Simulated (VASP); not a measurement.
A run of VASP 6.6.1:

INCAR

```
PREC = Accurate
ENCUT = 520
EDIFF = 1E-6
ISMEAR = 1
SIGMA = 0.0647
LREAL = F
LASPH = T
NELM = 80
ALGO = Normal
ISIF = 2
LWAVE = F
LCHARG = F
GGA = CA
NBANDS = 16
```

File KPOINTS:

```
regular mesh
0
Gamma
  16 16 5
```

POSCAR

```
C
1.0
    1.2457755000     -2.1372937500      0.0074917500
    1.2103245000      2.1168262500     -0.0279592500
   -0.0597772500     -0.0597772500      7.1732700000
C
4
Direct
    0.0833800000      0.9166200000      0.7531400000
    0.5833800000      0.4166200000      0.2468600000
    0.9166200000      0.0833800000      0.2468600000
    0.4166200000      0.5833800000      0.7531400000
```

Potentials or basis: VASP PAW LDA potentials, release 64 (C).

Launch:

```sh
$ cat potpaw_LDA.64/C/POTCAR > POTCAR
$ mpirun -np 1 vasp_std > vasp.out
```

Hardware: 1 thread of Intel Xeon 8481C, with other jobs on the host.

Task: How long does it take, and how much memory?

Result: Wall time 2.8 min on 1 thread of Intel Xeon 8481C, on a shared host, peak memory 0.35 GiB. Counts: scf iterations 12, k points 642.
